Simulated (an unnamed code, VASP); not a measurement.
Two plane-wave programs on InP

```
In P
1.0
     0.00000    3.01286    3.01286
     3.01286    0.00000    3.01286
     3.01286    3.01286    0.00000
In P
1 1
Direct
  0.00000 0.00000 0.00000
  0.25000 0.25000 0.25000
```

Change from the starting cell: hydrostatic strain +2.0%.

Alike in both runs: task single point; functional r2SCAN; k mesh 8 × 8 × 8; occupations fermi-dirac, width 0.02 eV; non-collinear spin, spin-orbit coupling.

|  | VASP | unnamed code |
| --- | --- | --- |
| version | VASP 6.6.1 | unnamed code |
| potentials or method | VASP PAW PBE potentials, release 64 (In_d, P) | plane waves, PAW |
| plane-wave cutoff (eV) | 520 | 500 |
| valence electrons in the cell | 18 | 18 |

The unnamed code gave:

| Property | Result |
| --- | --- |
| pressure (GPa) | -3.6 |

Question: Estimate VASP's values.

Answer: Pressure (GPa): -3.7.

VASP's potentials were made for PBE, not for r2SCAN.

Time and hardware:

|  | VASP | unnamed code |
| --- | --- | --- |
| wall time | not given | 9.6 s |
| run on | 1 core | 2 threads |
| processor | Intel Xeon 8259CL | AMD EPYC 7R13 (Zen 3) |
| GPUs | none | 1 NVIDIA H100 GPU |
| launch command | `mpirun -np 1 vasp_ncl > vasp.out` | not recorded |

Each run was timed once on a host shared with other jobs, which can slow it. A time includes anything else that the run computed. The unnamed code was a development build.
